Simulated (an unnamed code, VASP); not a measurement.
Two plane-wave programs on AsHF

Contents of INCAR:

```
ALGO = Normal
EDIFF = 1E-7
EDIFFG = -0.04
ENCUT = 700
GGA = PE
GGA_COMPAT = F
IBRION = 2
ISIF = 3
ISMEAR = 0
LASPH = T
LCHARG = F
LREAL = F
LWAVE = F
NELM = 120
NELMIN = 4
NSW = 90
PREC = Accurate
SIGMA = 0.1
```

KPOINTS

```
k-points
0
Gamma
  4 4 8
```

Contents of POSCAR:

```
AsHF
1.0
    4.5820302300      0.0000000000      0.0000000000
    0.0000000000      4.5820302300      0.0000000000
    0.0000000000      0.0000000000      2.0927308900
H As F
1 1 1
Direct
    0.0000000000      0.0000000000      0.0000000000
    0.5000000000      0.5000000000      0.5000000000
    0.0000000000      0.0000000000      0.5000000000
```

Input for the unnamed code:

```yaml
crystal:
  lattice:
    - [4.58203023, 0.0, 0.0]
    - [0.0, 4.58203023, 0.0]
    - [0.0, 0.0, 2.09273089]
  atoms:
    - { symbol: H, position: [0.0, 0.0, 0.0] }
    - { symbol: As, position: [0.5, 0.5, 0.5] }
    - { symbol: F, position: [0.0, 0.0, 0.5] }
basis:
  ecutwfc: 420
kpoints:
  mp_grid: { grid: [4, 4, 8] }
hamiltonian:
  xc: pbe
scf:
  occupations: { method: gaussian, width: 0.1 }
  lower_state_search: "off"
output:
  forces: true
  stress: true
  eigenvalues: true
relax:
  adjacent_minimum: "off"
  f_tol: 0.04
  max_steps: 70
  cell: { stress_tol: 0.4 }
```

Alike in both runs: task relaxation of cell and atoms; functional PBE; k mesh 4 × 4 × 8; occupations gaussian, width 0.1 eV; no spin polarisation.

|  | VASP | unnamed code |
| --- | --- | --- |
| version | VASP 6.6.1 | unnamed code |
| potentials or method | VASP PAW PBE potentials, release 64 (H, As_d, F), cutoff 700 eV | scalar-relativistic, plane waves, PAW |
| valence electrons in the cell | 23 | 23 |

The unnamed code gave:

| Property | Result |
| --- | --- |
| gap on the k mesh at the Fermi level, each at its own relaxed structure (eV) | none |
| relaxed volume (Å³/atom) | 22.11 |
| relaxed length of the cell vector where the two differ most in proportion (Å) | 5.349 |

**Question.** Which values does VASP return?

**Answer.** gap on the k mesh at the Fermi level, each at its own relaxed structure (eV): none; relaxed volume (Å³/atom): 21.86; relaxed length of the cell vector where the two differ most in proportion (Å): 5.317.

A gap of «none» marks a metal or a gap that the smearing closes.

The k mesh is coarse, so the values compare programs but aren't converged. Noted on VASP's run: the volume moved by over 15 %.

Time and hardware:

- unnamed code: 12 s of wall time on 1 thread of an Intel Xeon 6975P-C (Granite Rapids), started by `dft run input.yaml --threads 1 --pin off --max-ram 2560MiB --backend cpu --events-out ev --progress --plain --runs-dir out`.

Each time is that of a single run on a host shared with other jobs, which can slow it. The unnamed code's time covers its whole relaxation, of 12 steps. The unnamed code was a development build.
